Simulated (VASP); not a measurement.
A run of VASP 6.6.1 is set up as follows.

The input INCAR:

```
SYSTEM = InSb
PREC = Accurate ; ENCUT = 450
EDIFF = 1E-7 ; ISMEAR = 0
SIGMA = 0.1 ; LREAL = .False.
LASPH = .True. ; NELM = 120
ALGO = Normal ; ISIF = 2
LWAVE = .False. ; LCHARG = .False.
GGA = PS ; IBRION = 2
NSW = 60 ; EDIFFG = -0.002
GGA_COMPAT = .False. ; NELMIN = 4
```

File KPOINTS:

```
Automatic mesh
0
Gamma
  10 10 10
  0 0 0
```

The input POSCAR:

```
InSb
1.0
    0.0000000000      3.0872058985      3.4077059910
    3.0872058985      0.0000000000      3.4077059910
    3.0872058985      3.0872058985      0.0000000000
In Sb
1 1
Direct
    0.0000000000      0.0000000000      0.0000000000
    0.2500000000      0.2500000000      0.2500000000
```

Potentials or basis: VASP PAW PBE potentials, release 64 (In_d, Sb).

The run is started by

```bash
$ cat potpaw_PBE.64/In_d/POTCAR potpaw_PBE.64/Sb/POTCAR > POTCAR
$ mpirun -np 1 vasp_std > vasp.out
```

(1) Predict the band gap on the k mesh.

## Answers

(1) zero (filled and empty bands touch).

Caveat: the cell differs from its parent crystal (strained cell); semilocal functionals underestimate gaps, and a narrow one can read as zero; spin-orbit coupling is left out, which moves the levels of the heavy elements.

The PBEsol relaxation behind this (2 atoms in its input) took 99 s of wall time on one MPI rank of Intel Xeon 8259CL. The host was shared with other jobs, which can slow a run.
